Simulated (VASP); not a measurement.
Wanted: the native input for a VASP 6.6.1 run.

```
Task                   : single point
Functional             : PBE
Dispersion             : D3(BJ)
Potentials or basis    : VASP PAW PBE potentials, release 64 (S, Sn_d, Se, Pt)
Cutoff                 : 400 eV
k mesh                 : 12 × 12 × 1
Occupations            : gaussian, width 0.04 eV
Spin                   : no spin polarisation
Dipole correction      : yes
Further INCAR settings : ALGO = Normal; EDIFF = 1e-06; NBANDS = 33; NELMDL = -8
```

The structure of SnPtSe2S2 (an interface model) lies in POSCAR:

```
SnPtSe2S2
1.0
    3.6856641042      0.0000000000      0.0000000000
   -1.8428320521      3.1918787440      0.0000000000
    0.0000000000      0.0000000000     23.7800000000
S Sn Se Pt
2 1 2 1
Direct
    0.3333333333      0.6666666667      0.3232194584
    0.6666666667      0.3333333333      0.4473434201
    0.0000000000      0.0000000000      0.3852235264
    0.0000000000      0.0000000000      0.5660119707
    0.6666666667      0.3333333333      0.6780601371
    0.3333333333      0.6666666667      0.6215880810
```

These files were run (other wordings do the same):

INCAR

```
PREC = Accurate
ENCUT = 400
EDIFF = 1E-6
ISMEAR = 0
SIGMA = 0.04
LREAL = F
LASPH = T
NELM = 120
ALGO = Normal
ISIF = 2
LWAVE = F
LCHARG = F
LDIPOL = T
IDIPOL = 3
DIPOL = 0.5 0.5 0.504
GGA = PE
IVDW = 12
NBANDS = 33
GGA_COMPAT = F
NELMDL = -8
```

KPOINTS

```
regular mesh
0
Gamma
  12 12 1
```

Potentials or basis: VASP PAW PBE potentials, release 64 (S, Sn_d, Se, Pt).

Run with:

```console
$ cat potpaw_PBE.64/S/POTCAR potpaw_PBE.64/Sn_d/POTCAR potpaw_PBE.64/Se/POTCAR potpaw_PBE.64/Pt/POTCAR > POTCAR
$ mpirun -np 1 vasp_std > vasp.out
```

Results of the run:

* Largest force: 0.009 eV/Å
* Band gap on the k mesh: 0.25 eV (least direct gap 1.32 eV)
* Dispersion energy per atom: -0.323 eV

Caveat: spin-orbit coupling is left out, which moves the levels of the heavy elements.

Run time: 3.9 min on 1 thread of Intel(R) Xeon(R) Processor (Emerald Rapids), with other jobs on the host, peak memory 0.37 GiB.
